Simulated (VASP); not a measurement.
# MgS (I4/mmm) in VASP: a series of runs

The runs below take MgS through electric field gradients, with LDA.

Everything below comes from runs of VASP 6.6.1. Logs are shortened: lines on timing, memory, paths and dates and some standing lists are left out, and cuts for length are marked.

## (1) The cell of the first run

It takes space group I4/mmm (No. 139, tetragonal). The conventional cell has a = 3.679 Å, b = 3.679 Å, c = 5.047 Å, α = 90.00°, β = 90.00°, γ = 90.00°. Within 3.3 Å of Mg (site symmetry 4/mmm) lie 6 S at 2.52 to 2.60 Å. S (site symmetry 4/mmm) has 6 Mg at 2.52 to 2.60 Å within 3.3 Å.

## (2) Electric field gradients, LDA (zz strain of -3 %)

Contents of INCAR:

```
PREC = Accurate ; ENCUT = 520
EDIFF = 1E-8 ; ISMEAR = -1
SIGMA = 0.01 ; LREAL = F
LASPH = T ; NELM = 120
ALGO = Normal ; ISIF = 2
LWAVE = F ; LCHARG = F
GGA = CA ; LEFG = T
NBANDS = 11 ; GGA_COMPAT = F
```

Contents of KPOINTS:

```
regular mesh
0
Gamma
  8 8 8
```

Contents of POSCAR:

```
MgS
1.0
    0.0000000000      2.6016500000      2.5236005000
    2.6016500000      0.0000000000      2.5236005000
    2.6016500000      2.6016500000      0.0000000000
Mg S
1 1
Direct
    0.0000000000      0.0000000000      0.0000000000
    0.5000000000      0.5000000000      0.5000000000
```

Potentials or basis: VASP PAW LDA potentials, release 64 (Mg, S).

On the command line:

```
$ cat potpaw_LDA.64/Mg/POTCAR potpaw_LDA.64/S/POTCAR > POTCAR
$ mpirun -np 1 vasp_std > vasp.out
```

OUTCAR:

```text
PREC = Accurate
   ENCUT = 520
   EDIFF = 1E-8
   ISMEAR = -1
   LREAL = F
   LASPH = T
   NELM = 120
   ISIF = 2
   GGA = CA

 ion  position               nearest neighbor table
   1  0.000  0.000  0.000-   2 2.52   2 2.52   2 2.60   2 2.60   2 2.60   2 2.60
   2  0.500  0.500  0.500-   1 2.52   1 2.52   1 2.60   1 2.60   1 2.60   1 2.60

  LATTYP: Found a body centered tetragonal cell.
 ALAT       =     3.6792887145
 C/A-ratio  =     1.3717871555

  Lattice vectors:

 A1 = (   0.0000000000,  -2.6016500000,  -2.5236005000)
 A2 = (   0.0000000000,   2.6016500000,  -2.5236005000)
 A3 = (   2.6016500000,   0.0000000000,   2.5236005000)

Analysis of symmetry for initial positions (statically):
=====================================================================
 Subroutine PRICEL returns:
 Original cell was already a primitive cell.

 Routine SETGRP: Setting up the symmetry group for a
 body centered tetragonal supercell.

 Subroutine GETGRP returns: Found 16 space group operations
 (whereof 16 operations were pure point group operations)
 out of a pool of 16 trial point group operations.

The static configuration has the point symmetry D_4h.

Analysis of symmetry for dynamics (positions and initial velocities):
=====================================================================
 Subroutine PRICEL returns:
 Original cell was already a primitive cell.

 Routine SETGRP: Setting up the symmetry group for a
 body centered tetragonal supercell.

 Subroutine GETGRP returns: Found 16 space group operations
 (whereof 16 operations were pure point group operations)
 out of a pool of 16 trial point group operations.

The dynamic configuration has the point symmetry D_4h.

 Subroutine INISYM returns: Found 16 space group operations
 (whereof 16 operations are pure point group operations),
 and found     1 'primitive' translations

----------------------------------------------------------------------------------------

                                     Primitive cell

  volume of cell :      34.1624

  direct lattice vectors                    reciprocal lattice vectors
     0.000000000  2.601650000  2.523600500    -0.192185728  0.192185728  0.198129617
     2.601650000  0.000000000  2.523600500     0.192185728 -0.192185728  0.198129617
     2.601650000  2.601650000  0.000000000     0.192185728  0.192185728 -0.198129617

  length of vectors
     3.624519583  3.624519583  3.679288715     0.336342167  0.336342167  0.336342167

  position of ions in fractional coordinates (direct lattice)
     0.000000000  0.000000000  0.000000000
     0.500000000  0.500000000  0.500000000

  ion indices of the primitive-cell ions
   primitive index   ion index
                 1           1
                 2           2

----------------------------------------------------------------------------------------

 KPOINTS: regular mesh

Automatic generation of k-mesh.
 Grid dimensions read from file:
 generate k-points for:    8    8    8

 Generating k-lattice:

  Cartesian coordinates                     Fractional coordinates (reciprocal lattice)
    -0.024023216  0.024023216  0.024766202     0.125000000  0.000000000  0.000000000
     0.024023216 -0.024023216  0.024766202     0.000000000  0.125000000  0.000000000
     0.024023216  0.024023216 -0.024766202     0.000000000  0.000000000  0.125000000

  Length of vectors
     0.042042771  0.042042771  0.042042771

  Shift w.r.t. Gamma in fractional coordinates (k-lattice)
     0.000000000  0.000000000  0.000000000

 Subroutine IBZKPT returns following result:
 ===========================================

 Found     59 irreducible k-points:

 Following reciprocal coordinates:
            Coordinates               Weight
  0.000000  0.000000  0.000000      1.000000
  0.125000 -0.000000  0.000000      8.000000
  0.250000 -0.000000  0.000000      8.000000
  0.375000 -0.000000  0.000000      8.000000
  0.500000 -0.000000  0.000000      4.000000
  0.125000  0.125000  0.000000      2.000000
[... 16 lines left out ...]
  0.250000 -0.000000  0.125000     16.000000
  0.375000 -0.000000  0.125000     16.000000
 [... further k-points ...]
   k-points           NKPTS =     59   k-points in BZ     NKDIM =     59   number of bands    NBANDS=     11
   number of dos      NEDOS =    301   number of ions     NIONS =      2
   total plane-waves  NPLWV =  21952
   dimension x,y,z NGX =    28 NGY =   28 NGZ =   28
   dimension x,y,z NGXF=    56 NGYF=   56 NGZF=   56
   ions per type =               1   1
   NGX,Y,Z   is equivalent  to a cutoff of  12.84, 12.84, 12.65 a.u.
   NGXF,Y,Z  is equivalent  to a cutoff of  25.69, 25.69, 25.30 a.u.
 SYSTEM =  unknown system
   PREC   = accura    normal or accurate (medium, high low for compatibility)
   ISTART =      0    job   : 0-new  1-cont  2-samecut
   ICHARG =      2    charge: 1-file 2-atom 10-const
   ISPIN  =      1    spin polarized calculation?
   LNONCOLLINEAR =      F non collinear calculations
   LSORBIT =      F    spin-orbit coupling
   LASPH  =      T    aspherical Exc in radial PAW
   ENCUT  =  520.0 eV  38.22 Ry    6.18 a.u.   6.74  6.74  6.84*2*pi/ulx,y,z
   NELM   =    120;   NELMIN=  2; NELMDL= -5     # of ELM steps
   EDIFF  = 0.1E-07   stopping-criterion for ELM
   LREAL  =      F    real-space projection
   EDIFFG = 0.1E-06   stopping-criterion for IOM
   NSW    =      0    number of steps for IOM
   IBRION =     -1    ionic relax: 0-MD 1-quasi-New 2-CG
   NFREE  =      0    steps in history (QN), initial steepest desc. (CG)
   ISIF   =      2    stress and relaxation
   ISYM   =      2    0-nonsym 1-usesym 2-fastsym
   POTIM  = 0.5000    time-step for ionic-motion
   TEBEG  =    0.0;   TEEND  =   0.0 temperature during run
   PSTRESS=    0.0 pullay stress
   NELECT =       8.0000    total number of electrons
   NUPDOWN=      -1.0000    fix difference up-down
   EMIN   =  10.00;   EMAX   =-10.00  energy-range for DOS
   EFERMI =   0.00;   METHOD = LEGACY
   ISMEAR =    -1;   SIGMA  =   0.01  broadening in eV -4-tet -1-fermi 0-gaus
   EFERMI_NEDOS =   21; number of points for ismear=-14 and -15
   IALGO  =     38    algorithm
   IMIX   =      4    mixing-type and parameters
     AMIX     =   0.40;   BMIX     =  1.00
     AMIX_MAG =   1.60;   BMIX_MAG =  1.00
  volume/ion in A,a.u.               =      17.08       115.27
  Fermi-wavevector in a.u.,A,eV,Ry     =   1.009072  1.906869 13.853803  1.018226
  Thomas-Fermi vector in A             =   2.141978
   LORBIT       =      0    0 simple, 1 ext, 2 COOP (PROOUT), +10 PAW based schemes
   GGA     = CA    functional components
   LHFCALC =     F    Hartree Fock is set to
   AEXX    =    0.0000 exact exchange contribution
   IVDW    =     0    specifies the selected vdW correction
   LEPSILON=     F    determine dielectric tensor
   LRPA    =     F    only Hartree local field effects (RPA)
 non-spin polarized calculation
  energy-cutoff  :      520.00
  volume of cell :       34.16
 maximum number of plane-waves:       938
   NGX = 13   NGY = 13   NGZ = 13

 number of electron       7.9999999 magnetization

 Free energy of the ion-electron system (eV)
  ---------------------------------------------------
  ext. energy  EPLUGINS =         0.00000000
  ---------------------------------------------------
  free energy    TOTEN  =        -9.58152456 eV

  energy without entropy =       -9.58152456  energy(sigma->0) =       -9.58152456

 E-fermi :   4.1518     XC(G=0): -10.1125

 val. band max:        3.9042065341   @ k =   0.0000   0.0000   0.0000
 cond. band min:       6.3815864590   @ k =   0.5000   0.5000   0.0000
 fundamental gap:      2.4773799249
 Fermi energy:         4.1517670835

 k-point     1 :       0.0000    0.0000    0.0000
  band No.  band energies     occupation
      1      -8.9621      2.00000
      2       3.7611      2.00000
      3       3.9042      2.00000
      4       3.9042      2.00000
      5       7.5925      0.00000
      6      11.5738      0.00000
      7      11.5738      0.00000
      8      11.8945      0.00000
      9      13.9394      0.00000
     10      14.3643      0.00000
     11      16.2925      0.00000

 k-point     2 :       0.1250   -0.0000    0.0000
  band No.  band energies     occupation
      1      -8.8012      2.00000
      2       2.7548      2.00000
      3       3.7220      2.00000
      4       3.7780      2.00000
      5       8.3960      0.00000
      6      11.3692      0.00000
      7      11.8149      0.00000
      8      12.0665      0.00000
      9      13.3417      0.00000
     10      13.6537      0.00000
     11      16.4778      0.00000

 k-point     3 :       0.2500   -0.0000    0.0000
  band No.  band energies     occupation
      1      -8.3633      2.00000
      2       0.9201      2.00000
      3       3.5066      2.00000
      4       3.5169      2.00000
      5       8.7428      0.00000
      6      11.3785      0.00000
      7      11.7460      0.00000
      8      12.1831      0.00000
      9      14.0707      0.00000
     10      14.0993      0.00000
     11      15.6970      0.00000

 k-point     4 :       0.3750   -0.0000    0.0000
  band No.  band energies     occupation
      1      -7.8212      2.00000
      2      -0.5988      2.00000
      3       3.2710      2.00000
      4       3.3382      2.00000
      5       8.4169      0.00000
      6      10.7139      0.00000
      7      11.0807      0.00000
      8      13.7192      0.00000
      9      15.3528      0.00000
     10      16.0622      0.00000
     11      16.1574      0.00000
[... 239 lines left out ...]
 k-point    22 :       0.1250    0.0000    0.1250
  band No.  band energies     occupation
      1      -8.7537      2.00000
      2       2.8500      2.00000
      3       3.4138      2.00000
      4       3.5901      2.00000
      5       8.7544      0.00000
      6      10.6399      0.00000
      7      12.1518      0.00000
      8      12.3402      0.00000
      9      12.5202      0.00000
     10      14.5101      0.00000
     11      17.2614      0.00000

 k-point    23 :       0.2500   -0.0000    0.1250
  band No.  band energies     occupation
      1      -8.4137      2.00000
      2       1.4680      2.00000
      3       3.1763      2.00000
      4       3.2956      2.00000
      5       9.3341      0.00000
      6      10.5569      0.00000
      7      11.0673      0.00000
      8      12.6526      0.00000
      9      13.6263      0.00000
     10      14.8807      0.00000
     11      17.1781      0.00000

 k-point    24 :       0.3750   -0.0000    0.1250
  band No.  band energies     occupation
      1      -7.9002      2.00000
      2      -0.0490      2.00000
      3       2.8558      2.00000
      4       3.0389      2.00000
      5       9.0595      0.00000
      6      10.2849      0.00000
      7      11.9119      0.00000
      8      12.1891      0.00000
      9      15.2953      0.00000
     10      16.6380      0.00000
     11      16.7421      0.00000

 [... further k-points ...]
[... 5 lines left out ...]
  --------------------------------------------------------------------------------------
  -------------------------------------------------------------------------------------
  Total       -0.5634789     -0.5634789      0.2064886      0.0000000      0.0000000      0.0000000
  in kB      -26.4265145    -26.4265145      9.6840774      0.0000000      0.0000000      0.0000000
  external PRESSURE =     -14.3896505 kB  Pullay stress =       0.0000000 kB

 VOLUME and BASIS-vectors are now :
 -----------------------------------------------------------------------------
  energy-cutoff  :      520.00
  volume of cell :       34.16
      direct lattice vectors                 reciprocal lattice vectors
     0.000000000  2.601650000  2.523600500    -0.192185728  0.192185728  0.198129617
     2.601650000  0.000000000  2.523600500     0.192185728 -0.192185728  0.198129617
     2.601650000  2.601650000  0.000000000     0.192185728  0.192185728 -0.198129617

 POSITION                                       TOTAL-FORCE (eV/Angst)
 -----------------------------------------------------------------------------------
      0.00000      0.00000      0.00000         0.000000      0.000000     -0.000000
      2.60165      2.60165      2.52360        -0.000000     -0.000000      0.000000
 -----------------------------------------------------------------------------------
    total drift:                                0.000000      0.000000      0.000000

  FREE ENERGIE OF THE ION-ELECTRON SYSTEM (eV)
  ---------------------------------------------------
  free  energy   TOTEN  =        -9.5815245589 eV

  energy  without entropy=       -9.5815245589  energy(sigma->0) =       -9.58152456

 Electric field gradients (V/A^2)
---------------------------------------------------------------------
 ion       V_xx      V_yy      V_zz      V_xy      V_xz      V_yz
---------------------------------------------------------------------
   1       2.773     2.773    -5.545    -0.000     0.000     0.000
   2       1.512     1.512    -3.023    -0.000    -0.000    -0.000
---------------------------------------------------------------------

 Electric field gradients after diagonalization (V/A^2)
 (convention: |V_zz| > |V_xx| > |V_yy|)
----------------------------------------------------------------------
 ion       V_xx      V_yy      V_zz     asymmetry (V_yy - V_xx)/ V_zz
----------------------------------------------------------------------
   1       2.773     2.773    -5.545       0.000
   2       1.512     1.511    -3.023       0.000
----------------------------------------------------------------------

           NMR quadrupolar parameters

 Cq : quadrupolar parameter    Cq=e*Q*V_zz/h
 eta: asymmetry parameters     (V_yy - V_xx)/ V_zz
 Q  : nuclear electric quadrupole moment in mb (millibarn)
----------------------------------------------------------------------
 ion       Cq(MHz)       eta       Q (mb)
----------------------------------------------------------------------
   1      -0.013       0.000       1.000
   2      -0.007       0.000       1.000
----------------------------------------------------------------------
```

Run time: 18 s. Hardware: 1 thread of Intel Xeon 8481C, shared host; peak memory 0.15 GiB.

Results:

- Free energy: -9.5815 eV
- Pressure: -1.4 GPa
- Band gap on the k mesh: 2.48 eV (least direct gap 3.69 eV)
- Largest electric field gradient by atom: Mg -5.5; S -3.0 V/Å²

Electric field gradients, principal values (V/Å²):
```tsv
atom	least	middle	greatest (by size)
1 Mg	2.773	2.773	-5.545
2 S	1.511	1.512	-3.023
```

Caveat: the cell differs from its parent crystal (zz strain of -3 %); without QUAD_EFG the Cq values of the log hold for a quadrupole moment of 1 mb, not for the nuclei.

## (3) Electric field gradients, LDA (zz strain of +2 %)

INCAR is that of step 2.

KPOINTS is that of step 2.

Contents of POSCAR:

```
MgS
1.0
    0.0000000000      2.6016500000      2.6536830000
    2.6016500000      0.0000000000      2.6536830000
    2.6016500000      2.6016500000      0.0000000000
Mg S
1 1
Direct
    0.0000000000      0.0000000000      0.0000000000
    0.5000000000      0.5000000000      0.5000000000
```

Potentials or basis: VASP PAW LDA potentials, release 64 (Mg, S).

On the command line:

```
$ cat potpaw_LDA.64/Mg/POTCAR potpaw_LDA.64/S/POTCAR > POTCAR
$ mpirun -np 1 vasp_std > vasp.out
```

OUTCAR:

```text
PREC = Accurate
   ENCUT = 520
   EDIFF = 1E-8
   ISMEAR = -1
   LREAL = F
   LASPH = T
   NELM = 120
   ISIF = 2
   GGA = CA

 ion  position               nearest neighbor table
   1  0.000  0.000  0.000-   2 2.60   2 2.60   2 2.60   2 2.60   2 2.65   2 2.65
   2  0.500  0.500  0.500-   1 2.60   1 2.60   1 2.60   1 2.60   1 2.65   1 2.65

  LATTYP: Found a body centered tetragonal cell.
 ALAT       =     3.6792887145
 C/A-ratio  =     1.4424978336

  Lattice vectors:
[... 548 lines left out ...]

  FREE ENERGIE OF THE ION-ELECTRON SYSTEM (eV)
  ---------------------------------------------------
  free  energy   TOTEN  =        -9.5492761289 eV

  energy  without entropy=       -9.5492761289  energy(sigma->0) =       -9.54927613

 Electric field gradients (V/A^2)
---------------------------------------------------------------------
 ion       V_xx      V_yy      V_zz      V_xy      V_xz      V_yz
---------------------------------------------------------------------
   1      -1.597    -1.597     3.195     0.000    -0.000    -0.000
   2      -0.622    -0.622     1.244    -0.001    -0.000    -0.000
---------------------------------------------------------------------

 Electric field gradients after diagonalization (V/A^2)
 (convention: |V_zz| > |V_xx| > |V_yy|)
----------------------------------------------------------------------
 ion       V_xx      V_yy      V_zz     asymmetry (V_yy - V_xx)/ V_zz
----------------------------------------------------------------------
   1      -1.597    -1.597     3.195       0.000
   2      -0.622    -0.621     1.244       0.001
----------------------------------------------------------------------

           NMR quadrupolar parameters

 Cq : quadrupolar parameter    Cq=e*Q*V_zz/h
 eta: asymmetry parameters     (V_yy - V_xx)/ V_zz
 Q  : nuclear electric quadrupole moment in mb (millibarn)
----------------------------------------------------------------------
 ion       Cq(MHz)       eta       Q (mb)
----------------------------------------------------------------------
   1       0.008       0.000       1.000
   2       0.003       0.001       1.000
----------------------------------------------------------------------
```

OSZICAR:

```text
N       E                     dE             d eps       ncg     rms          rms(c)
DAV:   1     0.181728611326E+02    0.18173E+02   -0.35924E+03  1378   0.589E+02
DAV:   2    -0.881833198404E+01   -0.26991E+02   -0.25221E+02  1721   0.973E+01
DAV:   3    -0.998739040353E+01   -0.11691E+01   -0.11668E+01  1598   0.209E+01
DAV:   4    -0.999440968776E+01   -0.70193E-02   -0.70187E-02  1537   0.197E+00
DAV:   5    -0.999446983438E+01   -0.60147E-04   -0.60146E-04  1608   0.178E-01    0.432E+00
DAV:   6    -0.960398359506E+01    0.39049E+00   -0.87767E-01  1507   0.355E+00    0.331E+00
DAV:   7    -0.955518719155E+01    0.48796E-01   -0.19194E-01  1577   0.179E+00    0.208E+00
DAV:   8    -0.954970533443E+01    0.54819E-02   -0.13206E-02  1445   0.631E-01    0.840E-01
DAV:   9    -0.954931225547E+01    0.39308E-03   -0.75973E-04  1505   0.140E-01    0.370E-01
DAV:  10    -0.954928393406E+01    0.28321E-04   -0.67766E-05  1586   0.393E-02    0.146E-01
DAV:  11    -0.954927609569E+01    0.78384E-05   -0.38298E-05  1529   0.260E-02    0.177E-02
DAV:  12    -0.954927615511E+01   -0.59417E-07   -0.45750E-07  1533   0.461E-03    0.134E-02
DAV:  13    -0.954927613068E+01    0.24427E-07   -0.67319E-08  1523   0.131E-03    0.107E-03
DAV:  14    -0.954927612892E+01    0.17596E-08   -0.77850E-09   943   0.386E-04
   1 F= -.95492761E+01 E0= -.95492761E+01  d E =-.156394E-13
```

stdout:

```text
POSCAR found type information on POSCAR MgS
 POSCAR found :  2 types and       2 ions
 scaLAPACK will be used
 LDA part: xc-table for (Slater(with rela. corr.)+CA(PZ))
 , standard interpolation
 POSCAR, INCAR and KPOINTS ok, starting setup
 FFT: planning ... GRIDC
 FFT: planning ... GRID_SOFT
 FFT: planning ... GRID
 WAVECAR not read
 entering main loop
ion   1

ion   2
```

Run time: 26 s. Hardware: 1 thread of Intel Xeon 8481C, shared host; peak memory 0.15 GiB.

Results:

| Quantity | Value |
| --- | --- |
| Free energy | -9.5493 eV |
| Pressure | -5.1 GPa |
| Band gap on the k mesh | 2.43 eV (least direct gap 3.28 eV) |
| Largest electric field gradient by atom | Mg +3.2; S +1.2 V/Å² |

Stress tensor (GPa, compression positive):
```
-4.55  0.00  0.00
 0.00 -4.55  0.00
 0.00  0.00 -6.16
```

Electric field gradients, principal values (V/Å²):
```tsv
atom	least	middle	greatest (by size)
1 Mg	-1.597	-1.597	3.195
2 S	-0.621	-0.622	1.244
```

Caveat: the cell differs from its parent crystal (zz strain of +2 %); the cell stands under tension; without QUAD_EFG the Cq values of the log hold for a quadrupole moment of 1 mb, not for the nuclei. A k mesh can miss the band edges.

(Continued in part 2 of 2.)
